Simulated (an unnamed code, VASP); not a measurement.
One calculation of BiB, two programs

```
B Bi
1.0
     0.00000    2.71743    2.71743
     2.71743    0.00000    2.71743
     2.71743    2.71743    0.00000
B Bi
1 1
Cartesian
  0.0000 0.0000 0.0000
  1.3587 1.3587 1.3587
```

Change from the starting cell: hydrostatic strain -1.0%.

Alike in both runs: task single point; functional HSE06; k mesh 6 × 6 × 6; no spin polarisation.

```csv
,VASP,unnamed code
version,VASP 6.6.1,unnamed code
potentials or method,"VASP PAW PBE potentials, release 64 (B, Bi_d)","plane waves, PAW"
plane-wave cutoff (eV),520,420
occupations,"gaussian, width 0.01 eV",fixed
valence electrons in the cell,18,18
```

|  | VASP | unnamed code | unnamed code less VASP |
| --- | --- | --- | --- |
| gap on the k mesh at the Fermi level (eV) | 1.06 | 1.07 | +0.009 |
| pressure (GPa) | 0.7 | 0.7 | +0.03 |

The unnamed code's warnings: stress exchange threshold loose, stress scf threshold loose.

Spin-orbit coupling is off throughout.

Run times:

|  | VASP | unnamed code |
| --- | --- | --- |
| wall time | not given | 75 s |
| run on | 1 core | 2 threads |
| processor | Intel Xeon 8259CL | Intel Xeon Platinum 8259CL (Skylake/Cascade Lake) |
| launch command | `mpirun -np 1 vasp_std > vasp.out` | `dft run input.yaml --threads 2 --pin off --max-ram 2211MiB --backend cpu --events-out ev --progress --plain --runs-dir out` |

Each time is that of a single run on a shared host, so it is rough. A time includes anything else that the run computed. The unnamed code was a development build. These times show the scale of the cost.
